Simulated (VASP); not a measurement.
**Sm4TaI: single point with PBE**

The system is Sm4TaI.

```
Sm Ta I
1.0
     5.27210    0.00000    0.00000
     0.00000    5.27210    0.00000
     0.00000    0.00000    7.30566
Sm Ta I
4 1 1
Direct
  0.00000 0.50000 0.22951
  0.50000 0.00000 0.22951
  0.00000 0.50000 0.77049
  0.50000 0.00000 0.77049
  0.50000 0.50000 0.00000
  0.50000 0.50000 0.50000
```

The cell was built from a structure type or drawn by symmetry, and may not be a known phase.

- Program: VASP 6.6.1
- Task: single point
- Functional: PBE
- Potentials or basis: VASP PAW PBE potentials, release 64 (Sm_3, Ta_pv, I), 4f in core
- Cutoff: 500 eV
- k mesh: 4 × 4 × 4
- Occupations: gaussian, width 0.1 eV
- Spin: no spin polarisation
- Dipole correction: no
- Mended: yes
- Further INCAR settings: ALGO = Normal; EDIFF = 1e-06; NBANDS = 40

```
Pressure               : 0.3 GPa
Largest force          : 0.004 eV/Å
Band gap on the k mesh : zero (bands 31 and 32 overlap by 0.58 eV)
```

Forces on the atoms (eV/Å):
```
Sm   0.000  0.000  0.004
Sm   0.000  0.000  0.004
Sm   0.000  0.000 -0.004
Sm   0.000  0.000 -0.004
Ta   0.000  0.000  0.000
I    0.000  0.000  0.000
```

Stress tensor (GPa, compression positive):
```
0.31 0.00 0.00
0.00 0.31 0.00
0.00 0.00 0.19
```

Levels at points of the mesh, in eV from the Fermi level:
```csv
k point,band 28,band 29,band 30,band 31,band 32,band 33,band 34,band 35
"(0.00, 0.00, 0.00)",-0.71,-0.47,0.21,0.30,0.30,0.40,0.40,0.96
"(0.50, 0.00, 0.00)",-0.73,-0.55,-0.08,-0.01,0.42,0.44,0.46,0.91
"(0.50, 0.50, 0.00)",-0.48,-0.26,-0.26,-0.25,0.08,0.08,0.11,1.71
"(0.00, 0.00, 0.50)",-0.55,-0.39,-0.18,0.04,0.04,0.15,0.32,0.32
"(0.50, 0.00, 0.50)",-0.35,-0.10,-0.04,0.11,0.46,0.61,0.76,0.82
"(0.50, 0.50, 0.50)",-0.90,-0.90,-0.73,-0.29,1.04,1.04,1.46,1.46
```

It took 2.2 min on 1 thread of Intel(R) Xeon(R) Platinum 8259CL CPU @ 2.50GHz (Skylake/Cascade Lake) (shared host), peak memory 0.35 GiB.

Caveat: spin-orbit coupling is left out, which moves the levels of the heavy elements; the 4f electrons are frozen in the core, so they carry no moment and show no levels; the run has no spin polarisation. Spin polarisation is off, so any magnetic state and its effect on volume and gap are missing.
